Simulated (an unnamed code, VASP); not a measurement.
# Yb in VASP and in the unnamed code

The input INCAR:

```
PREC = Accurate
ENCUT = 520
EDIFF = 1E-6
ISMEAR = -1
SIGMA = 0.05
LREAL = F
LASPH = T
NELM = 150
ALGO = Normal
ISIF = 2
LWAVE = F
LCHARG = T
MAGMOM = 1 0 0
LORBIT = 11
LSORBIT = T
GGA_COMPAT = F
LORBMOM = T
LMAXMIX = 6
GGA = PS
LVHAR = T
NBANDS = 35
```

File KPOINTS:

```
regular mesh
0
Gamma
  8 8 8
```

File POSCAR:

```
Yb
1.0
    0.0000000000      2.7431000000      2.7431000000
    2.7431000000      0.0000000000      2.7431000000
    2.7431000000      2.7431000000      0.0000000000
Yb
1
Direct
    0.0000000000      0.0000000000      0.0000000000
```

Contents of input.yaml:

```yaml
crystal:
  lattice:
    - [0.0, 2.7431, 2.7431]
    - [2.7431, 0.0, 2.7431]
    - [2.7431, 2.7431, 0.0]
  atoms:
    - { symbol: Yb, position: [0.0, 0.0, 0.0], spin: 1.0, spin_axis: [1.0, 0.0, 0.0] }
hamiltonian:
  xc: pbesol
  pseudopotentials: { kind: paw_fr }
magnetization:
  noncollinear: true
  spin_orbit: true
kpoints:
  mp_grid: { grid: [8, 8, 8] }
  band_path:
    path:
      - [[0.0, 0.0, 0.0], [0.5, 0.0, 0.5], [0.5, 0.25, 0.75], [0.375, 0.375, 0.75], [0.0, 0.0, 0.0], [0.5, 0.5, 0.5], [0.625, 0.25, 0.625], [0.5, 0.25, 0.75], [0.5, 0.5, 0.5], [0.375, 0.375, 0.75]]
      - [[0.625, 0.25, 0.625], [0.5, 0.0, 0.5]]
    npoints: 14
scf:
  occupations: { method: fermi_dirac, width: 0.05 }
  n_extra_bands: 6
output:
  forces: true
  stress: true
  eigenvalues: true
  fatbands: false
```

Alike in both runs: functional PBEsol; k mesh 8 × 8 × 8; occupations fermi-dirac, width 0.05 eV; non-collinear spin, spin-orbit coupling.

```csv
,VASP,unnamed code
version,VASP 6.6.1,unnamed code
potentials or method,"VASP PAW PBE potentials, release 64 (Yb)",unnamed-code PAW
plane-wave cutoff (eV),520,420
valence electrons in the cell,24,24
task,single point,band structure
```

|  | VASP | unnamed code | unnamed code less VASP |
| --- | --- | --- | --- |
| pressure (GPa) | -4.0 | -3.8 | +0.12 |
| net moment per atom (μB) | 0.00 | 0.00 | 0.000 |

VASP's potentials were made for PBE, not for PBEsol. With one functional, cell and mesh, what is left measures potentials, basis and numerics.

Time and hardware:

- unnamed code: 21 s of wall time on 2 threads of an Intel Xeon Platinum 8488C (Sapphire Rapids), started by `dft run input.yaml --threads 2 --pin off --max-ram 5632MiB --backend cpu --events-out ev --progress --plain --runs-dir out`.

Each run was timed once on a shared host, so it is rough. A time includes anything else that the run computed. The unnamed code was a development build.
